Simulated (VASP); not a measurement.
Wanted: the native input for a VASP 6.6.1 run.

| Item | Value |
| --- | --- |
| Task | single point |
| Functional | LDA |
| Potentials or basis | VASP PAW LDA potentials, release 64 (Cu) |
| Cutoff | 520 eV |
| k mesh | 8 × 8 × 8 |
| Occupations | fermi-dirac, width 0.15 eV |
| Spin | no spin polarisation |
| Dipole correction | no |
| Further INCAR settings | ALGO = Normal; EDIFF = 1e-06; NBANDS = 24; NELMDL = -8 |

The structure of Cu lies in POSCAR:

```
Cu
1.0
    0.0000000000      1.8075000000      1.8075000000
    1.8075000000      0.0000000000      1.8075000000
    5.5668375673      5.5668375673     -0.1443375673
Cu
3
Direct
    0.0000000000      0.0000000000      0.0000000000
    0.0127981384      0.0127981384      0.3205351949
    0.0255962768      0.0255962768      0.6410703899
```

One way to write it, as run:

INCAR

```
PREC     = Accurate       # precision mode
ENCUT    = 520            # plane-wave cutoff, eV
EDIFF    = 1E-6           # SCF threshold, eV
ISMEAR   = -1             # smearing method
SIGMA    = 0.15           # smearing width, eV
LREAL    = F              # projectors in reciprocal space
LASPH    = T              # aspherical terms in the spheres
NELM     = 120            # most SCF steps
ALGO     = Normal         # electronic algorithm
ISIF     = 2              # what is computed and relaxed
LWAVE    = F              # write WAVECAR
LCHARG   = F              # write CHGCAR
GGA      = CA             # functional
NBANDS   = 24             # bands
GGA_COMPAT= F            
NELMDL   = -8
```

KPOINTS

```
Automatic mesh
0
Gamma
  8 8 8
```

Potentials or basis: VASP PAW LDA potentials, release 64 (Cu).

Run with:

```sh
$ cat potpaw_LDA.64/Cu/POTCAR > POTCAR
$ mpirun -np 1 vasp_std > vasp.out
```

It gave:

* Largest force: 0.404 eV/Å
* Band gap on the k mesh: zero (an odd number of electrons rules out a gap without spin polarisation)

It took 75 s on 1 thread of Intel Xeon 8481C, on a shared host, peak memory 0.17 GiB.
